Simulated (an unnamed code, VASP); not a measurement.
# One calculation of TeWSe, two programs

The input INCAR:

```
SYSTEM = TeWSe
PREC = Accurate
ENCUT = 400
EDIFF = 1E-6
ISMEAR = 0
SIGMA = 0.04
LREAL = .False.
LASPH = .True.
NELM = 120
ALGO = Normal
ISIF = 2
LWAVE = .False.
LCHARG = .False.
LDIPOL = .True.
IDIPOL = 3
DIPOL = 0.5 0.5 0.624
GGA = PS
IVDW = 12
NBANDS = 20
GGA_COMPAT = .False.
NELMDL = -8
```

Contents of KPOINTS:

```
regular mesh
0
Gamma
  12 12 1
  0 0 0
```

The input POSCAR:

```
TeWSe
1.0
    3.2404359656      0.0000000000      0.0000000000
   -1.6202179828      2.8062998655      0.0000000000
    0.0000000000      0.0000000000     25.0400000000
Se W Te
1 1 1
Direct
    0.3333333333      0.6666666667      0.5536127756
    0.6666666667      0.3333333333      0.6202254715
    0.3333333333      0.6666666667      0.6970018744
```

Input for the unnamed code:

```yaml
crystal:
  lattice:
    - [3.2404359656, 0.0, 0.0]
    - [-1.6202179828, 2.8062998655, 0.0]
    - [0.0, 0.0, 25.04]
  atoms:
    - { symbol: Se, position: [0.3333333333, 0.6666666667, 0.5536127756] }
    - { symbol: W, position: [0.6666666667, 0.3333333333, 0.6202254715] }
    - { symbol: Te, position: [0.3333333333, 0.6666666667, 0.6970018744] }
basis:
  ecutwfc: 420
kpoints:
  mp_grid: { grid: [12, 12, 1] }
hamiltonian:
  xc: pbesol
  dispersion: d3bj
  pseudopotentials: { kind: paw, paw: { folder: soft_1 } }
scf:
  occupations: { method: gaussian, width: 0.04 }
  n_extra_bands: 7
  max_iter: 160
output:
  forces: true
  eigenvalues: true
efield:
  axis: 3
  dipole_correction: true
```

Alike in both runs: task single point; functional PBEsol; dispersion D3(BJ); k mesh 12 × 12 × 1; occupations gaussian, width 0.04 eV; no spin polarisation.

```csv
,VASP,unnamed code
version,VASP 6.6.1,unnamed code
potentials or method,"VASP PAW PBE potentials, release 64 (Se, W_sv, Te)","scalar-relativistic, plane waves, PAW"
plane-wave cutoff (eV),400,420
valence electrons in the cell,26,46
```

|  | VASP | unnamed code | unnamed code less VASP |
| --- | --- | --- | --- |
| gap on the k mesh at the Fermi level (eV) | 1.40 | 1.40 | -0.003 |
| least direct gap on the mesh (eV) | 1.69 | 1.68 | -0.002 |
| rms of the force components (eV/Å) | 0.044 | 0.021 | -0.0235 |

VASP's potentials were made for PBE, not for PBEsol, and the unnamed code warns of the same on its side. Atom by atom the forces differ by 0.026 eV/Å (rms over components). VASP's potentials hold 26 valence electrons a cell and the unnamed code's 46, so a difference there can come from the potentials and not from the codes. The unnamed code's warnings: vacuum below fermi.

Neither program's run includes spin-orbit coupling.

How long it took:

|  | unnamed code | VASP |
| --- | --- | --- |
| wall time | 10 s | not given |
| run on | 2 threads | 1 core |
| processor | Arm Neoverse V1 | Intel Xeon 8259CL |
| launch command | `dft run input.yaml --threads 2 --pin off --max-ram 5120MiB --backend cpu --events-out ev --progress --plain --runs-dir out` | `mpirun -np 1 vasp_std > vasp.out` |

Each run was timed once on a shared host, so it is rough. A run may also have computed things that aren't shown. The unnamed code was a development build.
